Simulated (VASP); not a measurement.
Crystal: Si2N.

```
Si N
1.0
    -2.11496    2.11496    2.66236
     2.11496   -2.11496    2.66236
     2.11496    2.11496   -2.66236
Si N
2 1
Cartesian
  0.0000 2.1150 1.3312
  2.1150 0.0000 1.3312
  0.0000 0.0000 0.0000
```

The cell was generated, and may not be a known phase.

```yaml
Program: VASP 6.6.1
Task: relaxation of cell and atoms
Functional: PBE
Potentials_or_basis: VASP PAW PBE potentials, release 64 (Si, N)
Cutoff: 600 eV
k_mesh: 7 × 7 × 7
Occupations: gaussian, width 0.2 eV
Spin: no spin polarisation
```

At the start: pressure -10.4 GPa; volume 15.88 Å³/atom.

Problem. How do energy, volume and symmetry change on relaxing?

Solution. Over 10 steps the energy falls by 117.0 meV/atom and the volume is 13.42 Å³/atom (-15.5 %); space group I4/mmm (No. 139, to 0.1 Å) before and after.

The path:
```tsv
step	energy change (eV)	largest force (eV/Å)	pressure (GPa)	volume (Å³)
1	0.0000	0.0000	-10.41	47.64
2	-0.3135	0.0000	-2.35	40.86
3	-0.3282	0.0000	0.16	39.47
4	-0.3284	0.0000	0.52	39.30
5	-0.3408	0.0000	0.50	39.34
6	-0.3478	0.0000	0.79	39.38
7	-0.3415	0.0000	2.15	39.41
8	-0.3489	0.0000	1.02	39.39
9	-0.3491	0.0000	1.20	39.40
10	-0.3511	0.0000	-0.45	40.25
```

Final structure:
```
Si N
1.0
    -2.06664    2.06664    2.35619
     2.06664   -2.06664    2.35619
     2.06664    2.06664   -2.35619
Si N
2 1
Direct
  0.75000 0.25000 0.50000
  0.25000 0.75000 0.50000
  0.00000 0.00000 0.00000
```

Caveat: the volume moved by over 15 % at a fixed basis, so the end points are rough; an odd number of electrons without spin polarisation forces a metal; a magnetic or distorted state may lie lower.

The PBE cell relaxation behind this (3 atoms in its input) took 2.1 min of wall time on one MPI rank of Intel Xeon 8481C. The command was `mpirun -np 1 vasp_std > vasp.out`. The host was shared with other jobs, which can slow a run.
